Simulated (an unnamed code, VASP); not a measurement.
Two plane-wave programs on C

```
CELL_PARAMETERS angstrom
2.12732 -1.22828 0.00000
2.12732 1.22828 0.00000
-1.37907 0.00000 3.50283
ATOMIC_POSITIONS crystal
C 0.16664 0.16664 0.99991
C 0.83336 0.83336 0.00009
```

Alike in both runs: task relaxation of cell and atoms; functional revPBE; k mesh 13 × 13 × 8; occupations fermi-dirac, width 0.05 eV; no spin polarisation.

```csv
,VASP,unnamed code
version,VASP 6.6.1,unnamed code
potentials or method,"VASP PAW PBE potentials, release 64 (C_h)",unnamed-code PAW
plane-wave cutoff (eV),1300,420
valence electrons in the cell,8,8
```

VASP gave:

- gap on the k mesh at the Fermi level, each at its own relaxed structure (eV): 1.42
- relaxed volume (Å³/atom): 11.95
- relaxed length of the cell vector where the two differ most in proportion (Å): 4.725

Question: Which values does the unnamed code return?

Answer: gap on the k mesh at the Fermi level, each at its own relaxed structure (eV): 1.49; relaxed volume (Å³/atom): 13.60; relaxed length of the cell vector where the two differ most in proportion (Å): 5.319.

VASP's potentials were made for PBE, not for revPBE. One of these differences is far larger than is usual between the two programs; its cause wasn't traced.

Noted on VASP's run: the volume moved by over 15 %. Noted on the unnamed code's run: the volume moved by over 15 %; odd divisions of the mesh miss points on the zone boundary, where band edges often lie, so the gap on the mesh can be too wide; the plane-wave basis is chosen anew once the cell has moved, so the energies of steps on either side of that aren't comparable.

How long it took:

|  | VASP | unnamed code |
| --- | --- | --- |
| wall time | not given | 56 s |
| run on | 1 core | 2 threads |
| processor | AMD EPYC 9R45 (Zen 5) | Intel Xeon Platinum 8488C (Sapphire Rapids) |
| launch command | `mpirun -np 1 vasp_std > vasp.out` | `dft run input.yaml --threads 2 --pin off --max-ram 5632MiB --backend cpu --events-out ev --progress --plain --runs-dir out` |

Each time is that of a single run on a host shared with other jobs, which can slow it. The unnamed code's time covers its whole relaxation, of 33 steps. The unnamed code was a development build. These times show the scale of the cost.
